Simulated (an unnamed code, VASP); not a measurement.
**One calculation of Al3Co2Ni, two programs**

```
CELL_PARAMETERS angstrom
4.06862 0.00000 0.00000
-2.03431 3.52353 0.00000
0.00000 0.00000 4.96572
ATOMIC_POSITIONS crystal
Al 0.00000 0.00000 0.00000
Al 0.66667 0.33333 0.32961
Al 0.33333 0.66667 0.67039
Co 0.66667 0.33333 0.83260
Co 0.33333 0.66667 0.16740
Ni 0.00000 0.00000 0.50000
```

Alike in both runs: functional PBE; k mesh 6 × 6 × 4; occupations gaussian, width 0.1 eV; collinear spin.

The unnamed code relaxed the structure, and its values are those at the end. VASP's run is a single point on that final structure, the one shown.

```csv
,VASP,unnamed code
version,VASP 6.6.1,unnamed code
potentials or method,"VASP PAW PBE potentials, release 64 (Al, Co, Ni)","scalar-relativistic, plane waves, PAW"
plane-wave cutoff (eV),520,420
valence electrons in the cell,37,61
```

```tsv
	VASP	unnamed code	unnamed code less VASP
gap on the k mesh at the Fermi level (eV)	none	none	-
pressure (GPa)	-0.1	0.0	+0.01
net moment per atom (μB)	0.22	0.22	+0.004
size of the moment on the site where the two differ most (μB)	0.24	0.26	+0.022
```

Site moments also hang on the region over which each program counts them. A gap of «none» marks a metal or a gap that the smearing closes. The functional is the same, so the differences come from potentials, cutoffs and numerics. VASP's potentials hold 37 valence electrons a cell and the unnamed code's 61, so a difference there can come from the potentials and not from the codes.

Cost of the runs:

- unnamed code: 98 s of wall time on 1 thread of an AMD EPYC (Zen 3), started by `dft run input.yaml --threads 1 --pin off --max-ram 2560MiB --backend cpu --events-out ev --progress --plain --runs-dir out`.

Each run was timed once on a shared host, so it is rough. The unnamed code's time covers its whole relaxation, of 5 steps. The unnamed code was a development build.
